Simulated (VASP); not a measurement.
Here is a VASP 6.6.1 calculation.

INCAR

```
PREC = Accurate ; ENCUT = 600
EDIFF = 1E-7 ; ISMEAR = 0
SIGMA = 0.1 ; LREAL = False
LASPH = True ; NELM = 60
ALGO = Normal ; ISIF = 3
LWAVE = False ; LCHARG = False
GGA = PE ; IBRION = 2
NSW = 90 ; EDIFFG = -0.04
```

KPOINTS

```
regular mesh
0
Gamma
  4 4 6
```

Contents of POSCAR:

```
HfSiO4
1.0
    4.9001076565      0.0000000000      0.0000000000
    0.0000000000      4.9001076565      0.0000000000
    0.0000000000      0.0000000000      2.6046708557
Hf Si O
1 1 4
Direct
    0.5000000000      0.5000000000      0.0000000000
    0.0000000000      0.0000000000      0.5000000000
    0.2973572105      0.0000000000      0.0000000000
    0.7026427895      0.0000000000      0.0000000000
    0.0000000000      0.2973572105      0.0000000000
    0.0000000000      0.7026427895      0.0000000000
```

Potentials or basis: VASP PAW PBE potentials, release 64 (Hf_pv, Si, O).

Launch:

```bash
$ cat potpaw_PBE.64/Hf_pv/POTCAR potpaw_PBE.64/Si/POTCAR potpaw_PBE.64/O/POTCAR > POTCAR
$ mpirun -np 1 vasp_std > vasp.out
```

**Question.** Estimate the space group after relaxing (to 0.1 Å).

**Answer.** P4/mmm (No. 123).

**Question.** What does it give for the band gap on the k mesh?

**Answer.** Zero (bands 19 and 20 overlap by 1.26 eV).

**Question.** Predict the relaxed cell.

**Answer.** a = 4.899 Å, b = 4.899 Å, c = 2.658 Å, α = 90.00°, β = 90.00°, γ = 90.00°.

**Question.** Estimate the relaxed volume.

**Answer.** 10.63 Å³/atom.

Stress tensor (GPa, compression positive):
```
-0.09  0.00  0.00
 0.00 -0.09  0.00
 0.00  0.00  0.17
```

Caveat: the k points lie up to 0.39 Å⁻¹ apart in the final cell, too coarse for converged energies and pressures of a metal; spin-orbit coupling is left out, which moves the levels of the heavy elements.

Timing: the PBE cell relaxation behind this (6 atoms in its input) took 4.2 min (wall time) on one MPI rank of Intel Xeon 8259CL. The host was shared with other jobs, which can slow a run.
